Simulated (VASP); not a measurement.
Set up this calculation in VASP 6.6.1, as the native input.

```yaml
Task: single point
Functional: HSE06
Potentials_or_basis: VASP PAW PBE potentials, release 64 (Si)
Cutoff: 520 eV
k_mesh: 6 × 6 × 4
Occupations: gaussian, width 0.01 eV
Spin: no spin polarisation
Dipole_correction: no
Grid_for_exact_exchange_PRECFOCK: Normal
Further_INCAR_settings: ALGO = Normal; EDIFF = 1e-06; NBANDS = 16
Share_of_exact_exchange: 0.25
Screening_parameter: 0.2079 1/Å
```

Crystal: Si.

```
CELL_PARAMETERS angstrom
3.83213 0.00000 0.00000
-1.91606 3.31872 0.00000
0.00000 0.00000 6.53145
ATOMIC_POSITIONS crystal
Si 0.33333 0.66667 0.00200
Si 0.66667 0.33333 0.50200
Si 0.33333 0.66667 0.37300
Si 0.66667 0.33333 0.87300
```

This cell differs from its parent crystal: uniaxial z strain +3.0%.

The input as run:

POSCAR

```
Si
1.0
    3.8321295590      0.0000000000      0.0000000000
   -1.9160647795      3.3187215487      0.0000000000
    0.0000000000      0.0000000000      6.5314533663
Si
4
Direct
    0.3333333333      0.6666666667      0.0019979611
    0.6666666667      0.3333333333      0.5019979611
    0.3333333333      0.6666666667      0.3730020389
    0.6666666667      0.3333333333      0.8730020389
```

INCAR.step1

```
SYSTEM = Si
PREC = Accurate ; ENCUT = 520
EDIFF = 1E-5 ; ISMEAR = 0
SIGMA = 0.01 ; LREAL = .False.
LASPH = .True. ; NELM = 100
ALGO = Normal ; ISIF = 2
LWAVE = .True. ; LCHARG = .False.
GGA = PE ; NBANDS = 16
```

INCAR.step2

```
SYSTEM = Si
PREC = Accurate ; ENCUT = 520
EDIFF = 1E-6 ; ISMEAR = 0
SIGMA = 0.01 ; LREAL = .False.
LASPH = .True. ; NELM = 100
ALGO = Normal ; ISIF = 2
LWAVE = .False. ; LCHARG = .False.
GGA = PE ; LHFCALC = .True.
HFSCREEN = 0.2079 ; PRECFOCK = Normal
ISTART = 1 ; NBANDS = 16
```

KPOINTS

```
Automatic mesh
0
Gamma
  6 6 4
  0 0 0
```

Potentials or basis: VASP PAW PBE potentials, release 64 (Si).

Command:

```console
$ cat potpaw_PBE.64/Si/POTCAR > POTCAR
$ cp INCAR.step1 INCAR
$ mpirun -np 1 vasp_std > vasp.out
$ cp INCAR.step2 INCAR
$ mpirun -np 1 vasp_std > vasp.out
```

Results of the run:

- Pressure: -3.2 GPa
- Largest force: 0.019 eV/Å
- Band gap on the k mesh: 1.14 eV (least direct gap 1.93 eV)

Caveat: the cell differs from its parent crystal (uniaxial z strain +3.0%); the stress differs along the axes, from -7 to -1 GPa; the PAW data sets were made with another functional, which shifts forces and pressure a little.

It took 79 min on 1 thread of Oxide Virtual Turin-like Processor (shared host), peak memory 0.3 GiB.
